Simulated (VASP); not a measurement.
# Al6N in VASP: further runs

Al6N is run at these levels: PBE; tasks: single point.

Everything below comes from runs of VASP 6.6.1. Logs are shortened: lines on timing, memory, paths and dates and some standing lists are left out, and cuts for length are marked.

## Step 1: The cell of the first run

The typed cell holds 7 atoms: a = 5.626 Å, b = 5.626 Å, c = 4.167 Å, α = 90.00°, β = 90.00°, γ = 120.00°.

The cell was generated, and may not be a known phase.

## Step 2: Single point, PBE

INCAR

```
SYSTEM = Al6N
  PREC = Accurate
  ENCUT = 600
  EDIFF = 1E-6
  ISMEAR = 0
  SIGMA = 0.2
  LREAL = .False.
  LASPH = .True.
  NELM = 120
  ALGO = Normal
  ISIF = 2
  LWAVE = .False.
  LCHARG = .False.
  GGA = PE
  NBANDS = 20
  GGA_COMPAT = .False.
```

KPOINTS

```
Automatic mesh
0
Gamma
  4 4 3
  0 0 0
```

POSCAR

```
Al6N
1.0
    5.6256693212     -0.0000000032      0.0000000000
   -2.8128346578      4.8719725470      0.0000000000
    0.0000000000      0.0000000000      4.1669462673
Al N
6 1
Direct
    0.5000000000      0.0000000000      0.0000000000
    0.0000000000      0.5000000000      0.0000000000
    0.5000000000      0.5000000000      0.0000000000
    0.0000000000      0.0000000000      0.0000000000
    0.3333333333      0.6666666667      0.5001970922
    0.6666666667      0.3333333333      0.4998029078
    0.0000000000      0.0000000000      0.5000000000
```

Potentials or basis: VASP PAW PBE potentials, release 64 (Al, N).

On the command line:

```
cat potpaw_PBE.64/Al/POTCAR potpaw_PBE.64/N/POTCAR > POTCAR
mpirun -np 1 vasp_std > vasp.out
```

OUTCAR:

```text
SYSTEM = Al6N
   PREC = Accurate
   ENCUT = 600
   EDIFF = 1E-6
   ISMEAR = 0
   LREAL = .False.
   LASPH = .True.
   NELM = 120
   ISIF = 2
   GGA = PE

 ion  position               nearest neighbor table
   1  0.500  0.000  0.000-   5 2.64   6 2.64   5 2.64   6 2.64   3 2.81   3 2.81   2 2.81   2 2.81
                             4 2.81   4 2.81
   2  0.000  0.500  0.000-   5 2.64   6 2.64   5 2.64   6 2.64   4 2.81   4 2.81   1 2.81   1 2.81
                             3 2.81   3 2.81
   3  0.500  0.500  0.000-   5 2.64   6 2.64   5 2.64   6 2.64   1 2.81   1 2.81   4 2.81   4 2.81
                             2 2.81   2 2.81
   4  0.000  0.000  0.000-   7 2.08   7 2.08   2 2.81   2 2.81   3 2.81   3 2.81   1 2.81   1 2.81

   5  0.333  0.667  0.500-   1 2.64   2 2.64   3 2.64   1 2.64   2 2.64   3 2.64   6 3.25   6 3.25
                             6 3.25
   6  0.667  0.333  0.500-   1 2.64   2 2.64   3 2.64   1 2.64   2 2.64   3 2.64   5 3.25   5 3.25
                             5 3.25
   7  0.000  0.000  0.500-   4 2.08   4 2.08

  LATTYP: Found a hexagonal cell.
 ALAT       =     5.6256693212
 C/A-ratio  =     0.7407023110

  Lattice vectors:

 A1 = (   5.6256693212,  -0.0000000032,   0.0000000000)
 A2 = (  -2.8128346578,   4.8719725470,   0.0000000000)
 A3 = (   0.0000000000,   0.0000000000,   4.1669462673)

Analysis of symmetry for initial positions (statically):
=====================================================================
 Subroutine PRICEL returns:
 Original cell was already a primitive cell.

 Routine SETGRP: Setting up the symmetry group for a
 hexagonal supercell.

 Subroutine GETGRP returns: Found 12 space group operations
 (whereof 12 operations were pure point group operations)
 out of a pool of 24 trial point group operations.

The static configuration has the point symmetry D_3d.

Analysis of symmetry for dynamics (positions and initial velocities):
=====================================================================
 Subroutine PRICEL returns:
 Original cell was already a primitive cell.

 Routine SETGRP: Setting up the symmetry group for a
 hexagonal supercell.

 Subroutine GETGRP returns: Found 12 space group operations
 (whereof 12 operations were pure point group operations)
 out of a pool of 24 trial point group operations.

The dynamic configuration has the point symmetry D_3d.

[... 94 lines left out ...]
   EDIFFG = 0.1E-04   stopping-criterion for IOM
   NSW    =      0    number of steps for IOM
   IBRION =     -1    ionic relax: 0-MD 1-quasi-New 2-CG
   NFREE  =      0    steps in history (QN), initial steepest desc. (CG)
   ISIF   =      2    stress and relaxation
   ISYM   =      2    0-nonsym 1-usesym 2-fastsym
   POTIM  = 0.5000    time-step for ionic-motion
   TEBEG  =    0.0;   TEEND  =   0.0 temperature during run
   PSTRESS=    0.0 pullay stress
   NELECT =      23.0000    total number of electrons
   NUPDOWN=      -1.0000    fix difference up-down
   EMIN   =  10.00;   EMAX   =-10.00  energy-range for DOS
   EFERMI =   0.00;   METHOD = LEGACY
   ISMEAR =     0;   SIGMA  =   0.20  broadening in eV -4-tet -1-fermi 0-gaus
   EFERMI_NEDOS =   21; number of points for ismear=-14 and -15
   IALGO  =     38    algorithm
   IMIX   =      4    mixing-type and parameters
     AMIX     =   0.40;   BMIX     =  1.00
     AMIX_MAG =   1.60;   BMIX_MAG =  1.00
  volume/ion in A,a.u.               =      16.32       110.10
  Fermi-wavevector in a.u.,A,eV,Ry     =   0.959589  1.813360 12.528387  0.920811
  Thomas-Fermi vector in A             =   2.088798
   LORBIT       =      0    0 simple, 1 ext, 2 COOP (PROOUT), +10 PAW based schemes
   GGA     = PE    functional components
   LHFCALC =     F    Hartree Fock is set to
   AEXX    =    0.0000 exact exchange contribution
   IVDW    =     0    specifies the selected vdW correction
   LEPSILON=     F    determine dielectric tensor
   LRPA    =     F    only Hartree local field effects (RPA)
 non-spin polarized calculation
 Gauss-broadening in eV      SIGMA  =   0.20
  energy-cutoff  :      600.00
  volume of cell :      114.21
 maximum number of plane-waves:      3844
 NGX is ok and might be reduce to    48

 number of electron      23.0000000 magnetization

 Free energy of the ion-electron system (eV)
  ---------------------------------------------------
  ext. energy  EPLUGINS =         0.00000000
  ---------------------------------------------------
  free energy    TOTEN  =       -27.75022088 eV

  energy without entropy =      -27.68948984  energy(sigma->0) =      -27.71985536

 E-fermi :   6.4256     XC(G=0):  -9.9815

 val. band max:        6.3686407141   @ k =   0.5000   0.0000   0.0000
 cond. band min:       6.4643087194   @ k =   0.2500   0.2500   0.0000
 fundamental gap:      0.0956680053
 Fermi energy:         6.4256255143

 k-point     1 :       0.0000    0.0000    0.0000
  band No.  band energies     occupation
      1      -6.5803      2.00000
      2      -3.0507      2.00000
      3       0.8916      2.00000
      4       2.3273      2.00000
      5       2.3273      2.00000
      6       2.4744      2.00000
[... 196 lines left out ...]
     19      11.6115      0.00000
     20      12.0059      0.00000

------------------------ aborting loop because EDIFF is reached ----------------------------------------

  FORCE on cell =-STRESS in cart. coord.  units (eV):
  Direction    XX          YY          ZZ          XY          YZ          ZX
  --------------------------------------------------------------------------------------
  -------------------------------------------------------------------------------------
  Total        0.0800380      0.0800380      0.2410851      0.0000000      0.0000000     -0.0000000
  in kB        1.1228188      1.1228188      3.3820811      0.0000000      0.0000000     -0.0000000
  external PRESSURE =       1.8759062 kB  Pullay stress =       0.0000000 kB

 VOLUME and BASIS-vectors are now :
 -----------------------------------------------------------------------------
  energy-cutoff  :      600.00
  volume of cell :      114.21
      direct lattice vectors                 reciprocal lattice vectors
     5.625669321 -0.000000003  0.000000000     0.177756626  0.102627836  0.000000000
    -2.812834658  4.871972547  0.000000000     0.000000000  0.205255672  0.000000000
     0.000000000  0.000000000  4.166946267     0.000000000  0.000000000  0.239983896

 POSITION                                       TOTAL-FORCE (eV/Angst)
 -----------------------------------------------------------------------------------
      2.81283     -0.00000      0.00000        -0.000000      0.000000      0.000000
     -1.40642      2.43599      0.00000        -0.000000      0.000000      0.000000
      1.40642      2.43599      0.00000        -0.000000      0.000000      0.000000
      0.00000      0.00000      0.00000        -0.000000      0.000000      0.000000
      0.00000      3.24798      2.08429        -0.000000     -0.000000     -0.009582
      2.81283      1.62399      2.08265         0.000000     -0.000000      0.009582
      0.00000      0.00000      2.08347        -0.000000      0.000000      0.000000
 -----------------------------------------------------------------------------------
    total drift:                                0.000000     -0.000000      0.000000

  FREE ENERGIE OF THE ION-ELECTRON SYSTEM (eV)
  ---------------------------------------------------
  free  energy   TOTEN  =       -27.7502208765 eV

  energy  without entropy=      -27.6894898391  energy(sigma->0) =      -27.71985536
```

OSZICAR:

```text
N       E                     dE             d eps       ncg     rms          rms(c)
DAV:   1     0.466332352932E+02    0.46633E+02   -0.93634E+03   360   0.103E+03
DAV:   2    -0.233041477702E+02   -0.69937E+02   -0.66756E+02   452   0.148E+02
DAV:   3    -0.295253377434E+02   -0.62212E+01   -0.60846E+01   444   0.422E+01
DAV:   4    -0.296381767132E+02   -0.11284E+00   -0.11261E+00   432   0.629E+00
DAV:   5    -0.296398299411E+02   -0.16532E-02   -0.16531E-02   436   0.841E-01    0.902E+00
DAV:   6    -0.306642915873E+02   -0.10245E+01   -0.32029E+01   476   0.261E+01    0.126E+01
DAV:   7    -0.277589771265E+02    0.29053E+01   -0.15336E+01   492   0.116E+01    0.237E+00
DAV:   8    -0.277643134720E+02   -0.53363E-02   -0.77547E-01   372   0.473E+00    0.974E-01
DAV:   9    -0.277522027083E+02    0.12111E-01   -0.51522E-02   504   0.114E+00    0.402E-01
DAV:  10    -0.277508815331E+02    0.13212E-02   -0.24359E-02   488   0.765E-01    0.213E-01
DAV:  11    -0.277502469511E+02    0.63458E-03   -0.54526E-03   456   0.281E-01    0.682E-02
DAV:  12    -0.277502297490E+02    0.17202E-04   -0.39659E-04   384   0.117E-01    0.316E-02
DAV:  13    -0.277502211749E+02    0.85740E-05   -0.67964E-05   428   0.348E-02    0.988E-03
DAV:  14    -0.277502208765E+02    0.29847E-06   -0.44481E-06   376   0.121E-02
   1 F= -.27750221E+02 E0= -.27719855E+02  d E =-.607310E-01
```

stdout:

```text
POSCAR found type information on POSCAR AlN
 POSCAR found :  2 types and       7 ions
 scaLAPACK will be used
 LDA part: xc-table for (Slater+PW92), standard interpolation
 POSCAR, INCAR and KPOINTS ok, starting setup
 FFT: planning ... GRIDC
 FFT: planning ... GRID_SOFT
 FFT: planning ... GRID
 WAVECAR not read
 entering main loop
```

It took 48 s on 1 thread of Intel Xeon 8481C, shared host; peak memory 0.26 GiB.

Results:

```
Free energy            : -27.7502 eV
Pressure               : 0.2 GPa
Largest force          : 0.010 eV/Å
Band gap on the k mesh : zero (an odd number of electrons rules out a gap without spin polarisation)
```

Forces on the atoms (eV/Å):
```
Al   0.000  0.000  0.000
Al   0.000  0.000  0.000
Al   0.000  0.000  0.000
Al   0.000  0.000  0.000
Al   0.000  0.000 -0.010
Al   0.000  0.000  0.010
N    0.000  0.000  0.000
```

Stress tensor (GPa, compression positive):
```
0.11 0.00 0.00
0.00 0.11 0.00
0.00 0.00 0.34
```

Caveat: the k points lie up to 0.50 Å⁻¹ apart, too coarse for converged energies and pressures of a metal.

## Step 3: Single point, PBE

This run uses another cell than the first one, of 30.54 Å³/atom.

INCAR

```
SYSTEM = Al6N
PREC = Accurate
ENCUT = 600
EDIFF = 1E-6
ISMEAR = 0
SIGMA = 0.2
LREAL = .False.
LASPH = .True.
NELM = 120
ALGO = Normal
ISIF = 2
LWAVE = .False.
LCHARG = .False.
GGA = PE
NBANDS = 20
GGA_COMPAT = .False.
```

KPOINTS

```
Automatic mesh
0
Gamma
  5 5 2
  0 0 0
```

POSCAR

```
Al6N
1.0
    5.3632289088     -0.0000000038      0.0000000000
   -2.6816144511      4.6446924833      0.0000000000
    0.0000000000      0.0000000000      8.5824179838
Al N
6 1
Direct
    0.0000000000      0.0000000000      0.1995481491
    0.0000000000      0.0000000000      0.8004518509
    0.0000000000      0.0000000000      0.5000000000
    0.5000000000      0.0000000000      0.5000000000
    0.0000000000      0.5000000000      0.5000000000
    0.5000000000      0.5000000000      0.5000000000
    0.0000000000      0.0000000000      0.0000000000
```

Potentials or basis: VASP PAW PBE potentials, release 64 (Al, N).

On the command line:

```
cat potpaw_PBE.64/Al/POTCAR potpaw_PBE.64/N/POTCAR > POTCAR
mpirun -np 1 vasp_std > vasp.out
```

Wall time 57 s (1 thread of Intel Xeon 8481C, shared host); peak memory 0.41 GiB.

It converged, with:

```yaml
Free_energy: -26.6434 eV
Pressure: 0.3 GPa
Largest_force: 0.011 eV/Å
Band_gap_on_the_k_mesh: zero (an odd number of electrons rules out a gap without spin polarisation)
```

Forces on the atoms (eV/Å):
```
Al   0.000  0.000  0.011
Al   0.000  0.000 -0.011
Al   0.000  0.000  0.000
Al   0.000  0.000  0.000
Al   0.000  0.000  0.000
Al   0.000  0.000  0.000
N    0.000  0.000  0.000
```

Stress tensor (GPa, compression positive):
```
0.36 0.00 0.00
0.00 0.36 0.00
0.00 0.00 0.09
```

Levels at points of the mesh, in eV from the Fermi level:
```
           k point  band 8  band 9  band 10  band 11  band 12  band 13  band 14  band 15
(0.00, 0.00, 0.00)   -2.79   -1.73    -1.73    -1.27    -1.27    -0.48     1.24     1.83
(0.00, 0.00, 0.50)   -2.69   -1.73    -1.73    -1.36    -1.36     0.48     1.02     2.32
```

Caveat: the k points lie up to 0.37 Å⁻¹ apart, too coarse for converged energies and pressures of a metal.

The gap in the log of VASP goes by the Fermi energy; the results here count the filled bands.